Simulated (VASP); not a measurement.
A run of VASP 6.6.1 is set up as follows.

Contents of INCAR:

```
PREC = Accurate ; ENCUT = 520
EDIFF = 1E-6 ; ISMEAR = 0
SIGMA = 0.02 ; LREAL = False
LASPH = True ; NELM = 60
ALGO = Normal ; ISIF = 2
LWAVE = False ; LCHARG = False
GGA = PS ; NBANDS = 35
```

The input KPOINTS:

```
regular mesh
0
Gamma
  12 12 2
```

File POSCAR:

```
MoS2
1.0
    3.2042161665      0.0000000000      0.0000000000
   -1.6021080832      2.7749325994      0.0000000000
    0.0000000000      0.0000000000     12.4763775979
Mo S
2 4
Direct
    0.6666666667      0.3333333333      0.2500000000
    0.3333333333      0.6666666667      0.7500000000
    0.6666666667      0.3333333333      0.6267342220
    0.3333333333      0.6666666667      0.3732657780
    0.6666666667      0.3333333333      0.8732657780
    0.3333333333      0.6666666667      0.1267342220
```

Potentials or basis: VASP PAW PBE potentials, release 64 (Mo_sv, S).

Launch:

```sh
$ cat potpaw_PBE.64/Mo_sv/POTCAR potpaw_PBE.64/S/POTCAR > POTCAR
$ mpirun -np 1 vasp_std > vasp.out
```

(1) What does it give for the pressure?

(2) What does it give for the band gap on the k mesh?

## Answers

(1) -3.5 GPa.

(2) 0.79 eV (least direct gap 1.52 eV).

Caveat: the cell differs from its parent crystal (biaxial strain in the a-b plane: +2.0 %, then relaxed in part); the stress differs along the axes, from -5 to -0 GPa; the PAW data sets were made with another functional, which shifts forces and pressure a little; this functional lacks dispersion, which binds layers or chains, so the pressure and a relaxed spacing across them are unreliable.

Run time: the PBEsol single point behind this (6 atoms in its input) took 72 s on one MPI rank of Intel Xeon Platinum 8488C (Sapphire Rapids). The host was shared with other jobs.
